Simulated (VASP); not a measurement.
Input of a VASP 6.6.1 run:

Contents of INCAR:

```
SYSTEM = B8As9
PREC = Accurate
ENCUT = 420
EDIFF = 1E-6
ISMEAR = -1
SIGMA = 0.05
LREAL = .FALSE.
LASPH = .TRUE.
NELM = 200
ALGO = Normal
ISIF = 2
LWAVE = .FALSE.
LCHARG = .FALSE.
ISPIN = 2
MAGMOM = 0 0.111 0 0.111 0 0.111 0 0.111 0 0.111 0.111 0.111 0 0 0 0.111 0.111
LORBIT = 11
GGA = PS
NBANDS = 52
NELECT = 71.0
GGA_COMPAT = .FALSE.
```

File KPOINTS:

```
Automatic mesh
0
G
  2 2 1
  0 0 0
```

POSCAR

```
B8As9
1.0
    9.5357640000      0.0000000000      0.0000000000
    0.0000000000      4.7678820000      0.0000000000
    0.0000000000      0.0000000000      4.7678820000
B As
8 9
Direct
    0.0057800000      0.9983820000      0.9945620000
    0.5010290000      0.9973080000      0.9980040000
    0.2492160000      0.4983330000      0.9988880000
    0.7448650000      0.4971690000      0.9978940000
    0.2533030000      0.9850170000      0.4978880000
    0.7532640000      0.9950180000      0.4961960000
    0.0087220000      0.5265720000      0.5065350000
    0.4958170000      0.5050420000      0.4985710000
    0.1215540000      0.2455190000      0.2706670000
    0.6264380000      0.2483840000      0.2452340000
    0.3762390000      0.7481190000      0.2558580000
    0.8769160000      0.7694260000      0.2442330000
    0.3729220000      0.2567210000      0.7462300000
    0.8668130000      0.2486670000      0.7482980000
    0.1373950000      0.7478670000      0.7448890000
    0.6244610000      0.7532510000      0.7539280000
    0.6276460000      0.8756360000      0.2485440000
```

Potentials or basis: VASP PAW PBE potentials, release 64 (B, As).

Launch:

```console
$ cat potpaw_PBE.64/B/POTCAR potpaw_PBE.64/As/POTCAR > POTCAR
$ mpirun -np 1 vasp_std > vasp.out
```

What does it give for the largest force?

26.205 eV/Å.

What does it give for the net moment?

0.00 μB per cell.

Forces on the atoms (eV/Å):
```
B    -0.043   0.446  -0.128
B    -5.840   1.818  -4.503
B     0.220  -0.226   0.921
B     0.545  -0.466   0.146
B     0.164   1.023   0.183
B     5.068   2.007   4.955
B    -1.386  -1.093  -0.473
B     0.377  -0.949   0.592
As    0.362   0.000  -1.224
As   -0.405  26.201   0.195
As   -3.381  -0.634  -0.940
As    3.766  -1.640   0.049
As    0.659  -0.708  -0.180
As    1.244   0.515   0.107
As   -1.041   0.477   1.126
As   -0.161  -2.317  -0.918
As   -0.148 -24.455   0.091
```

Caveat: the k points lie up to 1.32 Å⁻¹ apart, too coarse for converged energies, forces and pressures; the cell carries a net charge on a neutralising background, which shifts energy and pressure; the PAW data sets were made with another functional, which shifts forces and pressure a little.

Cost: the PBEsol single point behind this (17 atoms in its input) took 1.8 min on one MPI rank of Intel Xeon (Emerald Rapids). The host was shared, so the time is rough.
